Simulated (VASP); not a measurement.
# Be2S3 (C2) in VASP: relaxation of cell and atoms with PBE

Aim: the relaxation of cell and atoms of Be2S3 with PBE.

Everything below comes from runs of VASP 6.6.1. Logs are shortened: lines on timing, memory, paths and dates and some standing lists are left out, and cuts for length are marked.

## Step 1: The cell of the first run

Symmetry: C2, No. 5, monoclinic system. The conventional cell has a = 4.720 Å, b = 5.211 Å, c = 6.519 Å, α = 90.00°, β = 92.63°, γ = 90.00°. Be (site symmetry 1) has 4 S at 2.08 to 2.16 Å within 2.8 Å. S (site symmetry 1) has 2 Be at 2.08 to 2.12 Å and 1 S at 2.11 Å within 2.8 Å. Within 2.8 Å of S (site symmetry 2) lie 4 Be at 2.13 to 2.16 Å.

## Step 2: Relaxation of cell and atoms, PBE

File INCAR:

```
SYSTEM = Be2S3
PREC     = Accurate       ! precision mode
ENCUT    = 600            ! plane-wave cutoff, eV
EDIFF    = 1E-7           ! SCF threshold, eV
ISMEAR   = 0              ! smearing method
SIGMA    = 0.01           ! smearing width, eV
LREAL    = .FALSE.        ! projectors in reciprocal space
LASPH    = .TRUE.         ! aspherical terms in the spheres
NELM     = 120            ! most SCF steps
ALGO     = Normal         ! electronic algorithm
ISIF     = 3              ! what is computed and relaxed
LWAVE    = .FALSE.        ! write WAVECAR
LCHARG   = .FALSE.        ! write CHGCAR
GGA      = PE             ! functional
IBRION   = 2              ! ionic algorithm
NSW      = 80             ! ionic steps
EDIFFG   = -0.001         ! ionic threshold
GGA_COMPAT= .FALSE.      
NELMIN   = 4
```

File KPOINTS:

```
regular mesh
0
G
  8 8 4
  0 0 0
```

File POSCAR:

```
Be2S3
1.0
    2.3599835372     -2.6053350157      0.0095987567
    2.3599835372      2.6053350157      0.0095987567
   -0.3260823566      0.0000000000      6.5109563055
Be S
2 3
Direct
    0.4976323530      0.9497790337      0.8111087105
    0.0502209663      0.5023676470      0.1888912895
    0.3798996334      0.4348981639      0.6439030531
    0.5651018361      0.6201003666      0.3560969469
    0.0071452112      0.9928547888      0.0000000000
```

Potentials or basis: VASP PAW PBE potentials, release 64 (Be, S).

Run with:

```
> cat potpaw_PBE.64/Be/POTCAR potpaw_PBE.64/S/POTCAR > POTCAR
> mpirun -np 1 vasp_std > vasp.out
```

OUTCAR:

```text
SYSTEM = Be2S3
   PREC = Accurate
   ENCUT = 600
   EDIFF = 1E-7
   ISMEAR = 0
   LREAL = .FALSE.
   LASPH = .TRUE.
   NELM = 120
   ISIF = 3
   GGA = PE
   IBRION = 2
   NSW = 80
   EDIFFG = -0.001
   NELMIN = 4

 ion  position               nearest neighbor table
   1  0.498  0.950  0.811-   3 2.08   3 2.12   5 2.13   5 2.16
   2  0.050  0.502  0.189-   4 2.08   4 2.12   5 2.13   5 2.16
   3  0.380  0.435  0.644-   1 2.08   4 2.11   1 2.12
   4  0.565  0.620  0.356-   2 2.08   3 2.11   2 2.12
   5  0.007  0.993  0.000-   2 2.13   1 2.13   2 2.16   1 2.16

  LATTYP: Found a base centered monoclinic cell.
 ALAT       =     4.7200061152
 B/A-ratio  =     1.1039540848
 C/A-ratio  =     1.3811669894
 COS(beta)  =    -0.0459568212

  Lattice vectors:

 A1 = (   2.3599835372,  -2.6053350157,   0.0095987567)
 A2 = (   2.3599835372,   2.6053350157,   0.0095987567)
 A3 = (  -0.3260823566,   0.0000000000,   6.5109563055)

Analysis of symmetry for initial positions (statically):
=====================================================================
 Subroutine PRICEL returns:
 Original cell was already a primitive cell.

 Routine SETGRP: Setting up the symmetry group for a
 base centered monoclinic supercell.

 Subroutine GETGRP returns: Found  2 space group operations
 (whereof  2 operations were pure point group operations)
 out of a pool of  4 trial point group operations.

The static configuration has the point symmetry C_2 .

Analysis of symmetry for dynamics (positions and initial velocities):
=====================================================================
 Subroutine PRICEL returns:
 Original cell was already a primitive cell.

 Routine SETGRP: Setting up the symmetry group for a
 base centered monoclinic supercell.

 Subroutine GETGRP returns: Found  2 space group operations
 (whereof  2 operations were pure point group operations)
 out of a pool of  4 trial point group operations.

The dynamic configuration has the point symmetry C_2 .

 Subroutine INISYM returns: Found  2 space group operations
 (whereof  2 operations are pure point group operations),
 and found     1 'primitive' translations

----------------------------------------------------------------------------------------

                                     Primitive cell

  volume of cell :      80.0822

  direct lattice vectors                    reciprocal lattice vectors
     2.359983537 -2.605335016  0.009598757     0.211822737 -0.191913899  0.010608527
     2.359983537  2.605335016  0.009598757     0.211822737  0.191913899  0.010608527
    -0.326082357  0.000000000  6.510956305    -0.000624558  0.000000000  0.153555990

  length of vectors
     3.515307238  3.515307238  6.519116636     0.286028595  0.286028595  0.153557260

  position of ions in fractional coordinates (direct lattice)
     0.497632353  0.949779034  0.811108711
     0.050220966  0.502367647  0.188891289
     0.379899633  0.434898164  0.643903053
     0.565101836  0.620100367  0.356096947
     0.007145211  0.992854789  0.000000000

  ion indices of the primitive-cell ions
   primitive index   ion index
                 1           1
                 2           2
                 3           3
                 4           4
                 5           5

----------------------------------------------------------------------------------------

 KPOINTS: regular mesh

Automatic generation of k-mesh.
 Grid dimensions read from file:
 generate k-points for:    8    8    4

 Generating k-lattice:

  Cartesian coordinates                     Fractional coordinates (reciprocal lattice)
     0.026477842 -0.023989237  0.001326066     0.125000000 -0.000000000  0.000000000
     0.026477842  0.023989237  0.001326066    -0.000000000  0.125000000  0.000000000
    -0.000156139  0.000000000  0.038388998     0.000000000  0.000000000  0.250000000

  Length of vectors
     0.035753574  0.035753574  0.038389315

  Shift w.r.t. Gamma in fractional coordinates (k-lattice)
     0.000000000  0.000000000  0.000000000

 Subroutine IBZKPT returns following result:
 ===========================================

 Found     78 irreducible k-points:

 Following reciprocal coordinates:
            Coordinates               Weight
  0.000000  0.000000  0.000000      1.000000
  0.125000  0.000000  0.000000      4.000000
  0.250000  0.000000  0.000000      4.000000
  0.375000 -0.000000  0.000000      4.000000
  0.500000  0.000000  0.000000      2.000000
  0.125000  0.125000  0.000000      2.000000
[... 16 lines left out ...]
  0.125000  0.000000  0.250000      4.000000
  0.250000 -0.000000  0.250000      4.000000
 [... further k-points ...]
   k-points           NKPTS =     78   k-points in BZ     NKDIM =     78   number of bands    NBANDS=     15
   number of dos      NEDOS =    301   number of ions     NIONS =      5
   total plane-waves  NPLWV =  42336
   dimension x,y,z NGX =    28 NGY =   28 NGZ =   54
   dimension x,y,z NGXF=    56 NGYF=   56 NGZF=  108
   ions per type =               2   3
   NGX,Y,Z   is equivalent  to a cutoff of  13.24, 13.24, 13.77 a.u.
   NGXF,Y,Z  is equivalent  to a cutoff of  26.48, 26.48, 27.54 a.u.
 SYSTEM =  Be2S3
   PREC   = accura    normal or accurate (medium, high low for compatibility)
   ISTART =      0    job   : 0-new  1-cont  2-samecut
   ICHARG =      2    charge: 1-file 2-atom 10-const
   ISPIN  =      1    spin polarized calculation?
   LNONCOLLINEAR =      F non collinear calculations
   LSORBIT =      F    spin-orbit coupling
   LASPH  =      T    aspherical Exc in radial PAW
   ENCUT  =  600.0 eV  44.10 Ry    6.64 a.u.   7.02  7.02 13.02*2*pi/ulx,y,z
   NELM   =    120;   NELMIN=  4; NELMDL= -5     # of ELM steps
   EDIFF  = 0.1E-06   stopping-criterion for ELM
   LREAL  =      F    real-space projection
   EDIFFG = -.1E-02   stopping-criterion for IOM
   NSW    =     80    number of steps for IOM
   IBRION =      2    ionic relax: 0-MD 1-quasi-New 2-CG
   NFREE  =      1    steps in history (QN), initial steepest desc. (CG)
   ISIF   =      3    stress and relaxation
   ISYM   =      2    0-nonsym 1-usesym 2-fastsym
   POTIM  = 0.5000    time-step for ionic-motion
   TEBEG  =    0.0;   TEEND  =   0.0 temperature during run
   PSTRESS=    0.0 pullay stress
   NELECT =      22.0000    total number of electrons
   NUPDOWN=      -1.0000    fix difference up-down
   EMIN   =  10.00;   EMAX   =-10.00  energy-range for DOS
   EFERMI =   0.00;   METHOD = LEGACY
   ISMEAR =     0;   SIGMA  =   0.01  broadening in eV -4-tet -1-fermi 0-gaus
   EFERMI_NEDOS =   21; number of points for ismear=-14 and -15
   IALGO  =     38    algorithm
   IMIX   =      4    mixing-type and parameters
     AMIX     =   0.40;   BMIX     =  1.00
     AMIX_MAG =   1.60;   BMIX_MAG =  1.00
  volume/ion in A,a.u.               =      16.02       108.08
  Fermi-wavevector in a.u.,A,eV,Ry     =   1.064234  2.011111 15.409877  1.132594
  Thomas-Fermi vector in A             =   2.199746
   LORBIT       =      0    0 simple, 1 ext, 2 COOP (PROOUT), +10 PAW based schemes
   GGA     = PE    functional components
   LHFCALC =     F    Hartree Fock is set to
   AEXX    =    0.0000 exact exchange contribution
   IVDW    =     0    specifies the selected vdW correction
   LEPSILON=     F    determine dielectric tensor
   LRPA    =     F    only Hartree local field effects (RPA)
 conjugate gradient relaxation of ions
 non-spin polarized calculation
 Gauss-broadening in eV      SIGMA  =   0.01
  energy-cutoff  :      600.00
  volume of cell :       80.08
 maximum number of plane-waves:      2707
   NGX = 15   NGY = 15   NGZ = 27

--------------------------------------- Ionic step        1  -------------------------------------------

 number of electron      22.0000000 magnetization

 Free energy of the ion-electron system (eV)
  ---------------------------------------------------
  ext. energy  EPLUGINS =         0.00000000
  ---------------------------------------------------
  free energy    TOTEN  =       -23.12460433 eV

  energy without entropy =      -23.12460433  energy(sigma->0) =      -23.12460433

------------------------ aborting loop because EDIFF is reached ----------------------------------------

  FORCE on cell =-STRESS in cart. coord.  units (eV):
  Direction    XX          YY          ZZ          XY          YZ          ZX
  --------------------------------------------------------------------------------------
  -------------------------------------------------------------------------------------
  Total       -0.0237512      0.0015715     -0.1475309      0.0000000      0.0000000      0.0775032
  in kB       -0.4751833      0.0314400     -2.9516021      0.0000000      0.0000000      1.5505803
  external PRESSURE =      -1.1317818 kB  Pullay stress =       0.0000000 kB
[... 98 lines left out ...]
  FREE ENERGIE OF THE ION-ELECTRON SYSTEM (eV)
  ---------------------------------------------------
  free  energy   TOTEN  =       -23.1250153975 eV

  energy  without entropy=      -23.1250153975  energy(sigma->0) =      -23.12501540

[... ionic steps 4 to 17 ...]

--------------------------------------- Ionic step       18  -------------------------------------------

 number of electron      22.0000000 magnetization

------------------------ aborting loop because EDIFF is reached ----------------------------------------

  FORCE on cell =-STRESS in cart. coord.  units (eV):
  Direction    XX          YY          ZZ          XY          YZ          ZX
  --------------------------------------------------------------------------------------
  -------------------------------------------------------------------------------------
  Total       -0.0008803      0.0034940      0.0021728      0.0000000      0.0000000      0.0004106
  in kB       -0.0176127      0.0699105      0.0434743      0.0000000      0.0000000      0.0082161
  external PRESSURE =       0.0319240 kB  Pullay stress =       0.0000000 kB
[... 63 lines left out ...]
  energy  without entropy=      -23.1250811354  energy(sigma->0) =      -23.12508114

--------------------------------------- Ionic step       20  -------------------------------------------

 number of electron      22.0000000 magnetization

 Free energy of the ion-electron system (eV)
  ---------------------------------------------------
  ext. energy  EPLUGINS =         0.00000000
  ---------------------------------------------------
  free energy    TOTEN  =       -23.12508154 eV

  energy without entropy =      -23.12508154  energy(sigma->0) =      -23.12508154

 E-fermi :   4.1138     XC(G=0):  -9.5169

 val. band max:        4.0106842893   @ k =   0.1250   0.1250   0.2500
 cond. band min:       5.3703611824   @ k =   0.5000   0.5000   0.5000
 fundamental gap:      1.3596768932
 Fermi energy:         4.1137798653

 k-point     1 :       0.0000    0.0000    0.0000
  band No.  band energies     occupation
      1     -10.8378      2.00000
      2      -8.7744      2.00000
      3      -7.2304      2.00000
      4      -0.5769      2.00000
      5       0.6564      2.00000
      6       1.1978      2.00000
      7       1.2023      2.00000
      8       2.6391      2.00000
      9       2.6570      2.00000
     10       3.4524      2.00000
     11       3.4549      2.00000
     12       7.2439      0.00000
     13       7.8626      0.00000
     14       8.5665      0.00000
     15       9.1343      0.00000
[... 397 lines left out ...]
 k-point    24 :       0.2500   -0.0000    0.2500
  band No.  band energies     occupation
      1     -10.5096      2.00000
      2      -8.7419      2.00000
      3      -6.8957      2.00000
      4      -1.0993      2.00000
      5      -0.3963      2.00000
      6       0.4384      2.00000
      7       0.9385      2.00000
      8       1.5126      2.00000
      9       2.3544      2.00000
     10       3.6151      2.00000
     11       3.9177      2.00000
     12       7.5117      0.00000
     13       8.5854      0.00000
     14       9.1208      0.00000
     15       9.8316      0.00000

 [... further k-points ...]

------------------------ aborting loop because EDIFF is reached ----------------------------------------

  FORCE on cell =-STRESS in cart. coord.  units (eV):
  Direction    XX          YY          ZZ          XY          YZ          ZX
  --------------------------------------------------------------------------------------
  -------------------------------------------------------------------------------------
  Total       -0.0002602     -0.0008351     -0.0007687      0.0000000      0.0000000     -0.0010863
  in kB       -0.0052067     -0.0167081     -0.0153790      0.0000000      0.0000000     -0.0217339
  external PRESSURE =      -0.0124313 kB  Pullay stress =       0.0000000 kB
[... 20 lines left out ...]
  FREE ENERGIE OF THE ION-ELECTRON SYSTEM (eV)
  ---------------------------------------------------
  free  energy   TOTEN  =       -23.1250815356 eV

  energy  without entropy=      -23.1250815356  energy(sigma->0) =      -23.12508154

 reached required accuracy - stopping structural energy minimisation
```

Wall time 17 min (1 thread of Oxide Virtual Turin-like, shared host); peak memory 0.22 GiB.

Results:

* Free energy: -23.1251 eV
* Energy gained by relaxing: 0.1 meV/atom
* Ionic steps: 20
* Pressure after relaxing: 0.0 GPa
* Band gap on the k mesh: 1.36 eV (least direct gap 2.08 eV)

The path:
| step | energy change (eV) | largest force (eV/Å) | pressure (GPa) | volume (Å³) |
| --- | --- | --- | --- | --- |
| 1 | 0.0000 | 0.1056 | -0.11 | 80.08 |
| 2 | -0.0002 | 0.0640 | 0.13 | 79.95 |
| 3 | -0.0004 | 0.0102 | 0.03 | 80.01 |
| 4 | -0.0004 | 0.0048 | 0.01 | 80.03 |
| 5 | -0.0005 | 0.0057 | -0.01 | 80.05 |
| 6 | -0.0005 | 0.0028 | 0.00 | 80.04 |
| 7 | -0.0005 | 0.0039 | 0.00 | 80.04 |
| 8 | -0.0005 | 0.0038 | 0.01 | 80.04 |
| 9 | -0.0005 | 0.0075 | 0.01 | 80.05 |
| 10 | -0.0005 | 0.0066 | 0.01 | 80.05 |
| 11 | -0.0005 | 0.0037 | 0.00 | 80.06 |
| 12 | -0.0005 | 0.0029 | -0.01 | 80.08 |
| 13 | -0.0005 | 0.0026 | -0.01 | 80.08 |
| 14 | -0.0005 | 0.0024 | 0.00 | 80.08 |
| 15 | -0.0005 | 0.0018 | 0.00 | 80.07 |
| 16 | -0.0005 | 0.0019 | 0.01 | 80.07 |
| 17 | -0.0005 | 0.0016 | 0.01 | 80.07 |
| 18 | -0.0005 | 0.0015 | 0.00 | 80.07 |
| 19 | -0.0005 | 0.0016 | -0.01 | 80.08 |
| 20 | -0.0005 | 0.0009 | 0.00 | 80.08 |

Final structure:
```yaml
crystal:
  lattice:
    - [2.36306, -2.60229, 0.01003]
    - [2.36306, 2.60229, 0.01003]
    - [-0.32533, 0.00000, 6.51001]
  atoms:
    - { symbol: Be, position: [0.49784, 0.95010, 0.81112] }
    - { symbol: Be, position: [0.04990, 0.50216, 0.18888] }
    - { symbol: S, position: [0.38087, 0.43594, 0.64350] }
    - { symbol: S, position: [0.56406, 0.61913, 0.35650] }
    - { symbol: S, position: [0.00732, 0.99268, 0.00000] }
```

Levels at points of the mesh, in eV from the valence-band top:
| k point | band 7 | band 8 | band 9 | band 10 | band 11 | band 12 | band 13 | band 14 | band 15 |
| --- | --- | --- | --- | --- | --- | --- | --- | --- | --- |
| (0.00, 0.00, 0.00) | -2.81 | -1.37 | -1.35 | -0.56 | -0.56 | 3.23 | 3.85 | 4.56 | 5.12 |
| (0.50, 0.00, 0.00) | -2.51 | -2.09 | -1.54 | -0.53 | -0.02 | 2.26 | 4.63 | 5.51 | 6.10 |
| (0.50, 0.50, 0.00) | -3.62 | -3.61 | -3.18 | -1.94 | -1.91 | 2.97 | 3.26 | 4.81 | 6.93 |
| (0.00, 0.00, 0.50) | -2.20 | -1.98 | -1.24 | -0.12 | -0.02 | 2.06 | 3.87 | 4.37 | 4.77 |
| (0.50, 0.00, 0.50) | -2.51 | -2.13 | -1.99 | -1.54 | -0.17 | 3.55 | 5.08 | 5.22 | 6.29 |
| (0.50, 0.50, 0.50) | -4.17 | -3.74 | -3.08 | -1.42 | -1.05 | 1.36 | 3.89 | 4.58 | 5.21 |
